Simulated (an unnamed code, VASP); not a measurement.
**One calculation of Ga4As3P, two programs**

INCAR

```
SYSTEM = Ga4As3P
PREC = Accurate
ENCUT = 600
EDIFF = 1E-6
ISMEAR = 0
SIGMA = 0.02
LREAL = .False.
LASPH = .True.
NELM = 60
ALGO = Normal
ISIF = 3
LWAVE = .False.
LCHARG = .False.
GGA = PE
IBRION = 2
NSW = 100
EDIFFG = -0.01
```

KPOINTS

```
regular mesh
0
Gamma
  6 6 6
  0 0 0
```

The input POSCAR:

```
Ga4As3P
1.0
    5.6758742402      0.0000000000      0.0000000000
    0.0000000000      5.6758742402      0.0000000000
    0.0000000000      0.0000000000      5.6758742402
Ga P As
4 1 3
Direct
    0.7454672584      0.7454672584      0.7454672584
    0.7454672584      0.2545327416      0.2545327416
    0.2545327416      0.7454672584      0.2545327416
    0.2545327416      0.2545327416      0.7454672584
    0.5000000000      0.5000000000      0.5000000000
    0.0000000000      0.0000000000      0.5000000000
    0.0000000000      0.5000000000      0.0000000000
    0.5000000000      0.0000000000      0.0000000000
```

Input for the unnamed code:

```yaml
crystal:
  lattice:
    - [5.6758742402, 0.0, 0.0]
    - [0.0, 5.6758742402, 0.0]
    - [0.0, 0.0, 5.6758742402]
  atoms:
    - { symbol: Ga, position: [0.7454672584, 0.7454672584, 0.7454672584] }
    - { symbol: Ga, position: [0.7454672584, 0.2545327416, 0.2545327416] }
    - { symbol: Ga, position: [0.2545327416, 0.7454672584, 0.2545327416] }
    - { symbol: Ga, position: [0.2545327416, 0.2545327416, 0.7454672584] }
    - { symbol: P, position: [0.5, 0.5, 0.5] }
    - { symbol: As, position: [0.0, 0.0, 0.5] }
    - { symbol: As, position: [0.0, 0.5, 0.0] }
    - { symbol: As, position: [0.5, 0.0, 0.0] }
basis:
  ecutwfc: 420
kpoints:
  mp_grid: { grid: [6, 6, 6] }
hamiltonian:
  xc: pbe
scf:
  occupations: { method: gaussian, width: 0.02 }
output:
  forces: true
  stress: true
  eigenvalues: true
  write_density: true
  write_potential: true
  elf: true
  volumetric_format: npy
relax:
  adjacent_minimum: "off"
  f_tol: 0.01
  max_steps: 80
  cell: { stress_tol: 0.05 }
```

Alike in both runs: task relaxation of cell and atoms; functional PBE; k mesh 6 × 6 × 6; occupations gaussian, width 0.02 eV; no spin polarisation.

|  | VASP | unnamed code |
| --- | --- | --- |
| version | VASP 6.6.1 | unnamed code |
| potentials or method | VASP PAW PBE potentials, release 64 (Ga_d, P, As) | scalar-relativistic, plane waves, PAW |
| plane-wave cutoff (eV) | 600 | 420 |
| valence electrons in the cell | 72 | 102 |

```tsv
	VASP	unnamed code	unnamed code less VASP
gap on the k mesh at the Fermi level, each at its own relaxed structure (eV)	0.46	0.49	+0.030
relaxed volume (Å³/atom)	23.04	22.94	-0.096
relaxed length of the cell vector where the two differ most in proportion (Å)	5.691	5.683	-0.0079
```

VASP's potentials hold 72 valence electrons a cell and the unnamed code's 102, so a difference there can come from the potentials and not from the codes.

Run times:

|  | unnamed code | VASP |
| --- | --- | --- |
| wall time | 94 s | not given |
| run on | 1 thread | 1 core |
| processor | Intel Xeon Platinum 8375C (Ice Lake) | Intel Xeon 8259CL |
| launch command | `dft run input.yaml --threads 1 --pin off --max-ram 2560MiB --backend cpu --events-out ev --progress --plain --runs-dir out` | `mpirun -np 1 vasp_std > vasp.out` |

Each run was timed once on a host shared with other jobs, which can slow it. The unnamed code's time covers its whole relaxation, of 3 steps. The unnamed code was a development build. These times show the scale of the cost.
